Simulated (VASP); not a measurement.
A run of VASP 6.6.1 is set up as follows.

File INCAR:

```
  PREC = Accurate
  ENCUT = 520
  EDIFF = 1E-7
  ISMEAR = -1
  SIGMA = 0.02
  LREAL = Auto
  LASPH = True
  NELM = 150
  ALGO = Normal
  ISIF = 2
  LWAVE = False
  LCHARG = False
  ISPIN = 2
  MAGMOM = 0 0 0 0 0 0 0 0 0 0 0 0 0 0 0 0 0
  LORBIT = 11
  GGA = PE
  NBANDS = 53
```

The input KPOINTS:

```
Automatic mesh
0
Gamma
  2 2 2
```

POSCAR

```
Si16O
1.0
    0.0000000000      5.4300000000      5.4300000000
    5.4300000000      0.0000000000      5.4300000000
    5.4300000000      5.4300000000      0.0000000000
Si O
16 1
Direct
    0.0231215470     -0.0503406998     -0.0048342541
    0.1834714549      0.0761970534      0.0731399632
    0.0295303867      0.0014272560      0.4336740331
    0.0969060773      0.1283977901      0.6126151013
    0.0216758748      0.4469797422     -0.0491344383
    0.1418692449      0.5768232044      0.0883149171
   -0.0553222836      0.5225782689      0.4539042357
    0.1099171271      0.6133425414      0.5682228361
    0.5509668508      0.0371546961     -0.0154604052
    0.6621731123      0.0899263352      0.1882320442
    0.5076335175      0.0274861878      0.5510220994
    0.6664825046      0.1705156538      0.5960589319
    0.4908011050      0.5279834254      0.0278176796
    0.6234806630      0.6580294659      0.1243278085
    0.4688489871      0.5457918969      0.5102670350
    0.5928084715      0.6769521179      0.6481307551
    0.7110220994      0.3226795580      1.1083701657
```

Potentials or basis: VASP PAW PBE potentials, release 64 (Si, O).

Command:

```console
$ cat potpaw_PBE.64/Si/POTCAR potpaw_PBE.64/O/POTCAR > POTCAR
$ mpirun -np 1 vasp_std > vasp.out
```

(1) What does it give for the net moment?

(2) Predict the band gap on the k mesh.

(3) Predict the largest force.

Results:

(1) 0.00 μB per cell.

(2) 0.11 eV.

(3) 2.866 eV/Å.

Caveat: the k points lie up to 0.50 Å⁻¹ apart.

The PBE single point behind this (17 atoms in its input) took 17 min of wall time on one MPI rank of virtual AMD Turin. The host was shared, so the time is rough.
